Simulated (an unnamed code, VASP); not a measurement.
# One calculation of Ga, two programs

```
Ga
1.0
     2.28669   -3.86978    0.00000
     2.28669    3.86978    0.00000
     0.00000    0.00000    4.58903
Ga
4
Direct
  0.84366 0.15634 0.08227
  0.65634 0.34366 0.58227
  0.15634 0.84366 0.91773
  0.34366 0.65634 0.41773
```

Alike in both runs: functional PBE; k mesh 12 × 12 × 10; occupations gaussian, width 0.1 eV; no spin polarisation.

The unnamed code relaxed the structure, and its values are those at the end. VASP's run is a single point on that final structure, the one shown.

|  | VASP | unnamed code |
| --- | --- | --- |
| version | VASP 6.6.1 | unnamed code |
| potentials or method | VASP PAW PBE potentials, release 64 (Ga_d) | scalar-relativistic, plane waves, PAW |
| plane-wave cutoff (eV) | 500 | 420 |
| valence electrons in the cell | 52 | 52 |

VASP gave:

| Item | Value |
| --- | --- |
| gap on the k mesh at the Fermi level (eV) | none |
| pressure (GPa) | 0.1 |

Task: Which values does the unnamed code return?

Result: gap on the k mesh at the Fermi level (eV): none; pressure (GPa): 0.0.

A gap of «none» marks a metal or a gap that the smearing closes.

How long it took:

|  | unnamed code | VASP |
| --- | --- | --- |
| wall time | 216 s | not given |
| run on | 2 threads | 1 core |
| processor | AMD EPYC (Zen 3) | Intel Xeon Platinum 8488C (Sapphire Rapids) |
| launch command | `dft run input.yaml --threads 2 --pin off --max-ram 5120MiB --backend cpu --events-out ev --progress --plain --runs-dir out` | `mpirun -np 1 vasp_std > vasp.out` |

Each time is that of a single run on a host shared with other jobs, which can slow it. The unnamed code's time covers its whole relaxation, of 5 steps. The unnamed code was a development build. These times show the scale of the cost.
